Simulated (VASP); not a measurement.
La, 1 atom in the cell. It takes space group Im-3m (No. 229, cubic). Conventional cell: a = 4.221 Å, b = 4.221 Å, c = 4.221 Å, α = 90.00°, β = 90.00°, γ = 90.00°. La (site symmetry m-3m) has 14 La at 3.66 to 4.22 Å within 4.8 Å. This isn't the form of La at room conditions, which is double hcp.

```yaml
Program: VASP 6.6.1
Task: single point
Functional: PBE
Potentials_or_basis: VASP PAW PBE potentials, release 64 (La)
Cutoff: 400 eV
k_mesh: 14 × 14 × 14
Occupations: gaussian, width 0.05 eV
Spin: non-collinear spin, zero start, spin-orbit coupling
Starting_moments: "[[0.0, 0.0, 0.0]] μB"
Dipole_correction: no
k_mesh_for_the_DOS: 21 × 21 × 21
Occupations_for_the_DOS: tetrahedron
Further_INCAR_settings: ALGO = Normal; EDIFF = 1e-06
```

Potentials or basis: VASP PAW PBE potentials, release 64 (La).

Command:

```console
$ cat potpaw_PBE.64/La/POTCAR > POTCAR
$ cp INCAR.step1 INCAR
$ cp KPOINTS.step1 KPOINTS
$ mpirun -np 1 vasp_ncl > vasp.out
$ cp INCAR.step2 INCAR
$ cp KPOINTS.step2 KPOINTS
$ mpirun -np 1 vasp_ncl > vasp.out
```

Hardware: 1 thread of Intel(R) Xeon(R) Platinum 8488C (Sapphire Rapids), with other jobs on the host.

Question: How long does it take, and how much memory?

Answer: It took 5.2 min on 1 thread of Intel(R) Xeon(R) Platinum 8488C (Sapphire Rapids), with other jobs on the host, peak memory 0.35 GiB. Counts: k points 286.
